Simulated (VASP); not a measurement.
# BaF2 (Fm-3m) in VASP: notebook

Aim: see how the results for BaF2 move with the level of theory and the settings. Levels: PBE+D4, PBE. Tasks: single point.

Program: VASP 6.6.1. These are calculated values, not measurements. Logs are shortened: lines on timing, memory, paths and dates and some standing lists are left out, and cuts for length are marked.

## 1. The cell of the first run

It takes space group Fm-3m (No. 225, cubic). Conventional cell: a = 6.226 Å, b = 6.226 Å, c = 6.226 Å, α = 90.00°, β = 90.00°, γ = 90.00°. Within 3.6 Å of Ba (site symmetry m-3m) lie 8 F at 2.70 Å. Within 3.6 Å of F (site symmetry -43m) lie 4 Ba at 2.70 Å and 6 F at 3.11 Å.

## 2. Single point, PBE+D4, collinear spin

File INCAR:

```
  PREC = Accurate
  ENCUT = 1350
  EDIFF = 1E-6
  ISMEAR = 0
  SIGMA = 0.1
  LREAL = False
  LASPH = True
  NELM = 200
  ALGO = Normal
  ISIF = 2
  LWAVE = False
  LCHARG = True
  ISPIN = 2
  MAGMOM = 0 1 0
  LORBIT = 11
  GGA = PE
  IVDW = 13
  LELF = True
  LVHAR = True
  NBANDS = 23
  GGA_COMPAT = False
```

File KPOINTS:

```
Automatic mesh
0
Gamma
  4 4 4
```

File POSCAR:

```
BaF2
1.0
    0.0000000000      3.1128654085      3.1128654085
    3.1128654085      0.0000000000      3.1128654085
    3.1128654085      3.1128654085      0.0000000000
Ba F
1 2
Direct
    0.0000000000      0.0000000000      0.0000000000
    0.2500000000      0.2500000000      0.2500000000
    0.7500000000      0.7500000000      0.7500000000
```

Potentials or basis: VASP PAW PBE potentials, release 64 (Ba_sv, F_h).

Run with:

```bash
$ cat potpaw_PBE.64/Ba_sv/POTCAR potpaw_PBE.64/F_h/POTCAR > POTCAR
$ mpirun -np 1 vasp_std > vasp.out
```

OUTCAR:

```text
PREC = Accurate
   ENCUT = 1350
   EDIFF = 1E-6
   ISMEAR = 0
   LREAL = False
   LASPH = True
   NELM = 200
   ISIF = 2
   ISPIN = 2
   LORBIT = 11
   GGA = PE
   IVDW = 13

 ion  position               nearest neighbor table
   1  0.000  0.000  0.000-   3 2.70   3 2.70   3 2.70   2 2.70   3 2.70   2 2.70   2 2.70   2 2.70

   2  0.250  0.250  0.250-   1 2.70   1 2.70   1 2.70   1 2.70
   3  0.750  0.750  0.750-   1 2.70   1 2.70   1 2.70   1 2.70

  LATTYP: Found a face centered cubic cell.
 ALAT       =     6.2257308170

  Lattice vectors:

 A1 = (   0.0000000000,   3.1128654085,   3.1128654085)
 A2 = (   3.1128654085,   0.0000000000,   3.1128654085)
 A3 = (   3.1128654085,   3.1128654085,   0.0000000000)

Analysis of symmetry for initial positions (statically):
=====================================================================
 Subroutine PRICEL returns:
 Original cell was already a primitive cell.

 Routine SETGRP: Setting up the symmetry group for a
 face centered cubic supercell.

 Subroutine GETGRP returns: Found 48 space group operations
 (whereof 48 operations were pure point group operations)
 out of a pool of 48 trial point group operations.

The static configuration has the point symmetry O_h .

Analysis of symmetry for dynamics (positions and initial velocities):
=====================================================================
 Subroutine PRICEL returns:
 Original cell was already a primitive cell.

 Routine SETGRP: Setting up the symmetry group for a
 face centered cubic supercell.

 Subroutine GETGRP returns: Found 48 space group operations
 (whereof 48 operations were pure point group operations)
 out of a pool of 48 trial point group operations.

The dynamic configuration has the point symmetry O_h .

Analysis of structural, dynamic, and magnetic symmetry:
=====================================================================
 Subroutine PRICEL returns:
 Original cell was already a primitive cell.

 Routine SETGRP: Setting up the symmetry group for a
 face centered cubic supercell.

 Subroutine GETGRP returns: Found 24 space group operations
 (whereof 24 operations were pure point group operations)
 out of a pool of 48 trial point group operations.

The overall configuration has the point symmetry T_d .

 Subroutine INISYM returns: Found 24 space group operations
 (whereof 24 operations are pure point group operations),
 and found     1 'primitive' translations

[... 106 lines left out ...]
   AEXX    =    0.0000 exact exchange contribution
   IVDW    =    13    specifies the selected vdW correction
   LEPSILON=     F    determine dielectric tensor
   LRPA    =     F    only Hartree local field effects (RPA)
 spin polarized calculation
 Gauss-broadening in eV      SIGMA  =   0.10
  energy-cutoff  :     1350.00
  volume of cell :       60.33
 maximum number of plane-waves:      6855
 NGX is ok and might be reduce to    54

 number of electron      23.9999998 magnetization      -0.0001575

 number of electron      23.9999998 magnetization       0.0000098

 Free energy of the ion-electron system (eV)
  ---------------------------------------------------
  ext. energy  EPLUGINS =         0.00000000
  ---------------------------------------------------
  free energy    TOTEN  =       -17.13436267 eV

  energy without entropy =      -17.13436267  energy(sigma->0) =      -17.13436267

 E-fermi :  -1.2657     XC(G=0):  -8.6423

 val. band max:       -1.8371457937   @ k =  -0.2500   0.2500   0.0000
 cond. band min:       4.8799583144   @ k =   0.0000   0.0000   0.0000
 fundamental gap:      6.7171041082
 Fermi energy:        -1.2656606265

 spin component 1

 k-point     1 :       0.0000    0.0000    0.0000
  band No.  band energies     occupation
      1     -24.9631      1.00000
      2     -20.7489      1.00000
      3     -20.7159      1.00000
      4      -9.8206      1.00000
      5      -9.8206      1.00000
      6      -9.8206      1.00000
[... 197 lines left out ...]
     22      17.0276      0.00000
     23      17.0276      0.00000
 Fermi energy:        -1.2656606265

 spin component 2

 k-point     1 :       0.0000    0.0000    0.0000
  band No.  band energies     occupation
      1     -24.9631      1.00000
      2     -20.7489      1.00000
      3     -20.7159      1.00000
      4      -9.8206      1.00000
      5      -9.8206      1.00000
      6      -9.8206      1.00000
[... 197 lines left out ...]
     22      17.0277      0.00000
     23      17.0277      0.00000

------------------------ aborting loop because EDIFF is reached ----------------------------------------

  DFT-D4 for vdW energy calculation

  Edisp (eV):   -0.34656

  FORCE on cell =-STRESS in cart. coord.  units (eV):
  Direction    XX          YY          ZZ          XY          YZ          ZX
  --------------------------------------------------------------------------------------
  -------------------------------------------------------------------------------------
  Total       0.19315     0.19315     0.19315     0.00000    -0.00000     0.00000
  in kB       5.12985     5.12985     5.12985     0.00000    -0.00000     0.00000
  external pressure =        5.13 kB  Pullay stress =        0.00 kB

 VOLUME and BASIS-vectors are now :
 -----------------------------------------------------------------------------
  energy-cutoff  :     1350.00
  volume of cell :       60.33
      direct lattice vectors                 reciprocal lattice vectors
     0.000000000  3.112865408  3.112865408    -0.160623713  0.160623713  0.160623713
     3.112865408  0.000000000  3.112865408     0.160623713 -0.160623713  0.160623713
     3.112865408  3.112865408  0.000000000     0.160623713  0.160623713 -0.160623713

 POSITION                                       TOTAL-FORCE (eV/Angst)
 -----------------------------------------------------------------------------------
      0.00000      0.00000      0.00000         0.000000      0.000000      0.000000
      1.55643      1.55643      1.55643        -0.000000     -0.000000     -0.000000
      4.66930      4.66930      4.66930        -0.000000      0.000000      0.000000
 -----------------------------------------------------------------------------------
    total drift:                               -0.000000     -0.000000     -0.000000

  FREE ENERGIE OF THE ION-ELECTRON SYSTEM (eV)
  ---------------------------------------------------
  free  energy   TOTEN  =       -17.4809202905 eV

  energy  without entropy=      -17.4809202905  energy(sigma->0) =      -17.48092029

 total charge

# of ion       s       p       d       tot
------------------------------------------
    1        1.998   5.649   0.224   7.872
    2        1.288   3.206   0.000   4.494
    3        1.288   3.206   0.000   4.494
--------------------------------------------------
tot          4.575  12.061   0.224  16.860

 magnetization (x)

# of ion       s       p       d       tot
------------------------------------------
    1       -0.000   0.000   0.000   0.000
    2        0.000  -0.000   0.000  -0.000
    3        0.000   0.000   0.000   0.000
--------------------------------------------------
tot          0.000   0.000   0.000   0.000
```

stdout:

```text
POSCAR found type information on POSCAR BaF
 POSCAR found :  2 types and       3 ions
 scaLAPACK will be used
 LDA part: xc-table for (Slater+PW92), standard interpolation
 POSCAR, INCAR and KPOINTS ok, starting setup
 FFT: planning ... GRIDC
 FFT: planning ... GRID_SOFT
 FFT: planning ... GRID
 WAVECAR not read
 entering main loop
```

It took 2 min on 1 thread of AMD EPYC 7R13 (Zen 3), shared host; peak memory 0.49 GiB.

Results:

| Quantity | Value |
| --- | --- |
| Free energy | -17.4809 eV |
| Pressure | 0.5 GPa |
| Band gap on the k mesh | 6.72 eV (least direct gap 6.79 eV) |
| Net moment | 0.00 μB per cell |
| Valence electrons inside the program's atomic spheres | Ba 7.87; F 4.49 |
| Dispersion energy per atom | -0.116 eV |

Caveat: the k points lie up to 0.44 Å⁻¹ apart; spin-orbit coupling is left out, which moves the levels of the heavy elements. A k mesh can miss the band edges.

## 3. Single point, PBE

File INCAR:

```
ALGO = Normal ; EDIFF = 1E-6
ENCUT = 1350 ; GGA = PE
GGA_COMPAT = False ; ISIF = 2
ISMEAR = 0 ; LASPH = True
LCHARG = False ; LREAL = False
LWAVE = False ; NBANDS = 19
NELM = 120 ; PREC = Accurate
SIGMA = 0.1
```

File KPOINTS:

```
k-points
0
Gamma
  4 4 4
```

POSCAR is that of step 2.

Potentials or basis: VASP PAW PBE potentials, release 64 (Ba_sv, F_h).

Run with:

```bash
$ cat potpaw_PBE.64/Ba_sv/POTCAR potpaw_PBE.64/F_h/POTCAR > POTCAR
$ mpirun -np 1 vasp_std > vasp.out
```

OUTCAR:

```text
EDIFF = 1E-6
   ENCUT = 1350
   GGA = PE
   ISIF = 2
   ISMEAR = 0
   LASPH = True
   LREAL = False
   NELM = 120
   PREC = Accurate

 ion  position               nearest neighbor table
   1  0.000  0.000  0.000-   3 2.70   3 2.70   3 2.70   2 2.70   3 2.70   2 2.70   2 2.70   2 2.70

   2  0.250  0.250  0.250-   1 2.70   1 2.70   1 2.70   1 2.70
   3  0.750  0.750  0.750-   1 2.70   1 2.70   1 2.70   1 2.70

  LATTYP: Found a face centered cubic cell.
 ALAT       =     6.2257308170

  Lattice vectors:

 A1 = (   0.0000000000,   3.1128654085,   3.1128654085)
 A2 = (   3.1128654085,   0.0000000000,   3.1128654085)
 A3 = (   3.1128654085,   3.1128654085,   0.0000000000)

Analysis of symmetry for initial positions (statically):
=====================================================================
 Subroutine PRICEL returns:
 Original cell was already a primitive cell.

 Routine SETGRP: Setting up the symmetry group for a
 face centered cubic supercell.

 Subroutine GETGRP returns: Found 48 space group operations
 (whereof 48 operations were pure point group operations)
 out of a pool of 48 trial point group operations.

The static configuration has the point symmetry O_h .

Analysis of symmetry for dynamics (positions and initial velocities):
=====================================================================
 Subroutine PRICEL returns:
 Original cell was already a primitive cell.

 Routine SETGRP: Setting up the symmetry group for a
 face centered cubic supercell.

 Subroutine GETGRP returns: Found 48 space group operations
 (whereof 48 operations were pure point group operations)
 out of a pool of 48 trial point group operations.

The dynamic configuration has the point symmetry O_h .

 Subroutine INISYM returns: Found 48 space group operations
 (whereof 48 operations are pure point group operations),
 and found     1 'primitive' translations

----------------------------------------------------------------------------------------

                                     Primitive cell

  volume of cell :      60.3269

  direct lattice vectors                    reciprocal lattice vectors
     0.000000000  3.112865408  3.112865408    -0.160623713  0.160623713  0.160623713
     3.112865408  0.000000000  3.112865408     0.160623713 -0.160623713  0.160623713
     3.112865408  3.112865408  0.000000000     0.160623713  0.160623713 -0.160623713

  length of vectors
     4.402256479  4.402256479  4.402256479     0.278208432  0.278208432  0.278208432

  position of ions in fractional coordinates (direct lattice)
     0.000000000  0.000000000  0.000000000
     0.250000000  0.250000000  0.250000000
     0.750000000  0.750000000  0.750000000

  ion indices of the primitive-cell ions
   primitive index   ion index
                 1           1
                 2           2
                 3           3

----------------------------------------------------------------------------------------

 KPOINTS: k-points

Automatic generation of k-mesh.
 Grid dimensions read from file:
 generate k-points for:    4    4    4

 Generating k-lattice:

  Cartesian coordinates                     Fractional coordinates (reciprocal lattice)
    -0.040155928  0.040155928  0.040155928     0.250000000  0.000000000  0.000000000
     0.040155928 -0.040155928  0.040155928     0.000000000  0.250000000  0.000000000
     0.040155928  0.040155928 -0.040155928     0.000000000  0.000000000  0.250000000

  Length of vectors
     0.069552108  0.069552108  0.069552108

  Shift w.r.t. Gamma in fractional coordinates (k-lattice)
     0.000000000  0.000000000  0.000000000

 Subroutine IBZKPT returns following result:
 ===========================================

 Found      8 irreducible k-points:

 Following reciprocal coordinates:
            Coordinates               Weight
  0.000000  0.000000  0.000000      1.000000
  0.250000  0.000000  0.000000      8.000000
  0.500000  0.000000  0.000000      4.000000
  0.250000  0.250000  0.000000      6.000000
  0.500000  0.250000  0.000000     24.000000
 -0.250000  0.250000  0.000000     12.000000
  0.500000  0.500000  0.000000      3.000000
 -0.250000  0.500000  0.250000      6.000000
   k-points           NKPTS =      8   k-points in BZ     NKDIM =      8   number of bands    NBANDS=     19
   number of dos      NEDOS =    301   number of ions     NIONS =      3
   total plane-waves  NPLWV = 157464
   dimension x,y,z NGX =    54 NGY =   54 NGZ =   54
   dimension x,y,z NGXF=   108 NGYF=  108 NGZF=  108
   ions per type =               1   2
   NGX,Y,Z   is equivalent  to a cutoff of  20.39, 20.39, 20.39 a.u.
   NGXF,Y,Z  is equivalent  to a cutoff of  40.78, 40.78, 40.78 a.u.
 SYSTEM =  unknown system
   PREC   = accura    normal or accurate (medium, high low for compatibility)
   ISTART =      0    job   : 0-new  1-cont  2-samecut
   ICHARG =      2    charge: 1-file 2-atom 10-const
   ISPIN  =      1    spin polarized calculation?
   LNONCOLLINEAR =      F non collinear calculations
   LSORBIT =      F    spin-orbit coupling
   LASPH  =      T    aspherical Exc in radial PAW
   ENCUT  = 1350.0 eV  99.22 Ry    9.96 a.u.  13.19 13.19 13.19*2*pi/ulx,y,z
   NELM   =    120;   NELMIN=  2; NELMDL= -5     # of ELM steps
   EDIFF  = 0.1E-05   stopping-criterion for ELM
   LREAL  =      F    real-space projection
   EDIFFG = 0.1E-04   stopping-criterion for IOM
   NSW    =      0    number of steps for IOM
   IBRION =     -1    ionic relax: 0-MD 1-quasi-New 2-CG
   NFREE  =      0    steps in history (QN), initial steepest desc. (CG)
   ISIF   =      2    stress and relaxation
   ISYM   =      2    0-nonsym 1-usesym 2-fastsym
   POTIM  = 0.5000    time-step for ionic-motion
   TEBEG  =    0.0;   TEEND  =   0.0 temperature during run
   PSTRESS=    0.0 pullay stress
   NELECT =      24.0000    total number of electrons
   NUPDOWN=      -1.0000    fix difference up-down
   EMIN   =  10.00;   EMAX   =-10.00  energy-range for DOS
   EFERMI =   0.00;   METHOD = LEGACY
   ISMEAR =     0;   SIGMA  =   0.10  broadening in eV -4-tet -1-fermi 0-gaus
   EFERMI_NEDOS =   21; number of points for ismear=-14 and -15
   IALGO  =     38    algorithm
   IMIX   =      4    mixing-type and parameters
     AMIX     =   0.40;   BMIX     =  1.00
     AMIX_MAG =   1.60;   BMIX_MAG =  1.00
  volume/ion in A,a.u.               =      20.11       135.70
  Fermi-wavevector in a.u.,A,eV,Ry     =   1.204042  2.275309 19.724593  1.449717
  Thomas-Fermi vector in A             =   2.339778
   LORBIT       =      0    0 simple, 1 ext, 2 COOP (PROOUT), +10 PAW based schemes
   GGA     = PE    functional components
   LHFCALC =     F    Hartree Fock is set to
   AEXX    =    0.0000 exact exchange contribution
   IVDW    =     0    specifies the selected vdW correction
   LEPSILON=     F    determine dielectric tensor
   LRPA    =     F    only Hartree local field effects (RPA)
 non-spin polarized calculation
 Gauss-broadening in eV      SIGMA  =   0.10
  energy-cutoff  :     1350.00
  volume of cell :       60.33
 maximum number of plane-waves:      6855
 NGX is ok and might be reduce to    54

 number of electron      23.9999998 magnetization

 Free energy of the ion-electron system (eV)
  ---------------------------------------------------
  ext. energy  EPLUGINS =         0.00000000
  ---------------------------------------------------
  free energy    TOTEN  =       -17.13436249 eV

  energy without entropy =      -17.13436249  energy(sigma->0) =      -17.13436249

 E-fermi :  -1.3149     XC(G=0):  -8.6424

 val. band max:       -1.8371754703   @ k =  -0.2500   0.2500   0.0000
 cond. band min:       4.8799402291   @ k =   0.0000   0.0000   0.0000
 fundamental gap:      6.7171156993
 Fermi energy:        -1.3148840012

 k-point     1 :       0.0000    0.0000    0.0000
  band No.  band energies     occupation
      1     -24.9631      2.00000
      2     -20.7489      2.00000
      3     -20.7159      2.00000
      4      -9.8206      2.00000
      5      -9.8206      2.00000
      6      -9.8206      2.00000
[... 11 lines left out ...]
     18       9.4535      0.00000
     19      13.5308      0.00000
[... 133 lines left out ...]
 k-point     8 :      -0.2500    0.5000    0.2500
  band No.  band energies     occupation
      1     -24.6963      2.00000
      2     -20.9629      2.00000
      3     -20.9629      2.00000
      4     -10.2068      2.00000
      5      -9.9300      2.00000
      6      -9.9300      2.00000
[... 11 lines left out ...]
     18      12.7169      0.00000
     19      13.0336      0.00000

------------------------ aborting loop because EDIFF is reached ----------------------------------------

  FORCE on cell =-STRESS in cart. coord.  units (eV):
  Direction    XX          YY          ZZ          XY          YZ          ZX
  --------------------------------------------------------------------------------------
  -------------------------------------------------------------------------------------
  Total        0.5465626      0.5465626      0.5465626     -0.0000000      0.0000000     -0.0000000
  in kB       14.5157492     14.5157492     14.5157492     -0.0000000      0.0000000     -0.0000000
  external PRESSURE =      14.5157492 kB  Pullay stress =       0.0000000 kB

 VOLUME and BASIS-vectors are now :
 -----------------------------------------------------------------------------
  energy-cutoff  :     1350.00
  volume of cell :       60.33
      direct lattice vectors                 reciprocal lattice vectors
     0.000000000  3.112865408  3.112865408    -0.160623713  0.160623713  0.160623713
     3.112865408  0.000000000  3.112865408     0.160623713 -0.160623713  0.160623713
     3.112865408  3.112865408  0.000000000     0.160623713  0.160623713 -0.160623713

 POSITION                                       TOTAL-FORCE (eV/Angst)
 -----------------------------------------------------------------------------------
      0.00000      0.00000      0.00000        -0.000000     -0.000000     -0.000000
      1.55643      1.55643      1.55643        -0.000000     -0.000000      0.000000
      4.66930      4.66930      4.66930         0.000000      0.000000     -0.000000
 -----------------------------------------------------------------------------------
    total drift:                                0.000000      0.000000      0.000000

  FREE ENERGIE OF THE ION-ELECTRON SYSTEM (eV)
  ---------------------------------------------------
  free  energy   TOTEN  =       -17.1343624901 eV

  energy  without entropy=      -17.1343624901  energy(sigma->0) =      -17.13436249
```

stdout:

```text
POSCAR found type information on POSCAR BaF
 POSCAR found :  2 types and       3 ions
 scaLAPACK will be used
 LDA part: xc-table for (Slater+PW92), standard interpolation
 POSCAR, INCAR and KPOINTS ok, starting setup
 FFT: planning ... GRIDC
 FFT: planning ... GRID_SOFT
 FFT: planning ... GRID
 WAVECAR not read
 entering main loop
```

Run time: 55 s. Hardware: 1 thread of AMD EPYC 7R43 (Zen 3), shared host; peak memory 0.34 GiB.

Results:

```yaml
Free_energy: -17.1344 eV
Pressure: 1.5 GPa
Band_gap_on_the_k_mesh: 6.72 eV (least direct gap 6.79 eV)
```

Caveat: the k points lie up to 0.44 Å⁻¹ apart; spin-orbit coupling is left out, which moves the levels of the heavy elements. A k mesh can miss the band edges.
